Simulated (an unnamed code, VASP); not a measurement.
**One calculation of Sr4Al16F, two programs**

```xyz
21
Lattice="0.0000 0.0000 -11.2064 -4.4891 4.4891 0.0000 4.4891 4.4891 -11.2064" Properties=species:S:1:pos:R:3 pbc="T T T"
Sr   -2.1698    2.2684   -5.4482
Sr    0.0156    4.4893  -11.2906
Sr   -0.0624   -0.0010    0.1044
Sr    2.3233    2.2093   -5.4461
Al   -2.2002    4.4911   -2.7786
Al   -0.0280    2.2454   -2.7444
Al   -2.2782    2.2733   -1.2785
Al   -2.4063    2.2584   -9.8486
Al   -0.1585    6.7259   -8.3785
Al    2.4184    4.5000   -8.5116
Al    0.3688    4.4773   -6.8939
Al    0.0870    4.4851  -15.4429
Al   -0.1694    2.2358   -8.3782
Al   -1.7805    4.4911   -8.5458
Al   -0.0879   -0.0134   -6.8235
Al   -0.0073   -0.0037   -4.1871
Al    2.2784    4.4885  -13.9134
Al   -0.0303    6.7274  -13.9492
Al    2.2101    2.2184  -12.4801
Al    2.0798    2.2432   -9.8401
F    -2.6521    4.4906   -6.8804
```

Alike in both runs: functional LDA; k mesh 2 × 2 × 2; occupations fermi-dirac, width 0.05 eV; no spin polarisation.

The unnamed code relaxed the structure, and its values are those at the end. VASP's run is a single point on that final structure, the one shown.

|  | VASP | unnamed code |
| --- | --- | --- |
| version | VASP 6.6.1 | unnamed code |
| potentials or method | VASP PAW LDA potentials, release 64 (Sr_sv, Al, F), cutoff 520 eV | scalar-relativistic, plane waves, PAW |
| valence electrons in the cell | 95 | 95 |

```csv
,VASP,unnamed code,unnamed code less VASP
rms of the force components (eV/Å),0.008,0.006,-0.0022
```

LDA's correlation is that of Perdew and Zunger in VASP and of Perdew and Wang (1992) in the unnamed code.

The k mesh is coarse, so the values compare programs but aren't converged.

Run times:

- unnamed code: 173 s of wall time on 1 thread of an Arm Neoverse V1, started by `dft run input.yaml --threads 1 --pin off --max-ram 3072MiB --backend cpu --events-out ev --progress --plain --runs-dir out`.

Each run was timed once on a host shared with other jobs, which can slow it. The unnamed code's time covers its whole relaxation, of 11 steps. The unnamed code was a development build. These times show the scale of the cost.
